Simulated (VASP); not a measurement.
Input of a VASP 6.6.1 run:

The input INCAR:

```
ALGO = Normal ; EDIFF = 1E-6
ENCUT = 600 ; GGA = PE
GGA_COMPAT = False ; ISIF = 2
ISMEAR = -1 ; LASPH = True
LCHARG = False ; LREAL = False
LWAVE = False ; NBANDS = 18
NELM = 120 ; PREC = Accurate
SIGMA = 0.05
```

The input KPOINTS:

```
k-points
0
Gamma
  8 8 8
```

The input POSCAR:

```
BiO
1.0
    1.9977996811      1.1534301837      3.1482783234
   -1.9977996811      1.1534301837      3.1482783234
    0.0000000000     -2.3068603674      3.1482783234
Bi O
1 1
Direct
    0.0086577413      0.0086577413      0.0086577413
    0.2663422587      0.2663422587      0.2663422587
```

Potentials or basis: VASP PAW PBE potentials, release 64 (Bi_d, O).

Run with:

```console
$ cat potpaw_PBE.64/Bi_d/POTCAR potpaw_PBE.64/O/POTCAR > POTCAR
$ mpirun -np 1 vasp_std > vasp.out
```

Estimate the pressure.

0.0 GPa.

Caveat: an odd number of electrons without spin polarisation forces a metal; a magnetic or distorted state may lie lower.

Run time: the PBE single point behind this (2 atoms in its input) needed 71 s on one MPI rank of Intel Xeon 8259CL. The host was shared, so the time is rough.
